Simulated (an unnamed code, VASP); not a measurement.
## One calculation of Ir, two programs

```xyz
1
Lattice="0.0000 1.9380 1.9380 1.9380 0.0000 1.9380 1.9380 1.9380 0.0000" Properties=species:S:1:pos:R:3 pbc="T T T"
Ir    0.0000    0.0000    0.0000
```

Alike in both runs: task relaxation of cell and atoms; functional PBE; k mesh 18 × 18 × 18; occupations gaussian, width 0.1 eV; no spin polarisation.

|  | VASP | unnamed code |
| --- | --- | --- |
| version | VASP 6.6.1 | unnamed code |
| potentials or method | VASP PAW PBE potentials, release 64 (Ir) | scalar-relativistic, plane waves, PAW |
| plane-wave cutoff (eV) | 600 | 420 |
| valence electrons in the cell | 9 | 17 |

```csv
,VASP,unnamed code,unnamed code less VASP
"gap on the k mesh at the Fermi level, each at its own relaxed structure (eV)",none,none,-
relaxed volume (Å³/atom),14.52,14.50,-0.022
relaxed length of the cell vector where the two differ most in proportion (Å),2.738,2.737,-0.0014
```

A gap of «none» marks a metal or a gap that the smearing closes. VASP's potentials hold 9 valence electrons a cell and the unnamed code's 17, so a difference there can come from the potentials and not from the codes.

Neither program's run includes spin-orbit coupling.

Run times:

- unnamed code: 2.4 s of wall time on 4 threads of an Arm Neoverse V2, started by `dft run input.yaml --threads 4 --pin off --max-ram 10240MiB --backend cpu --events-out ev --progress --plain --runs-dir out`.

Each time is that of a single run on a host shared with other jobs, which can slow it. The unnamed code's time covers its whole relaxation, of 4 steps. The unnamed code was a development build. These times show the scale of the cost.
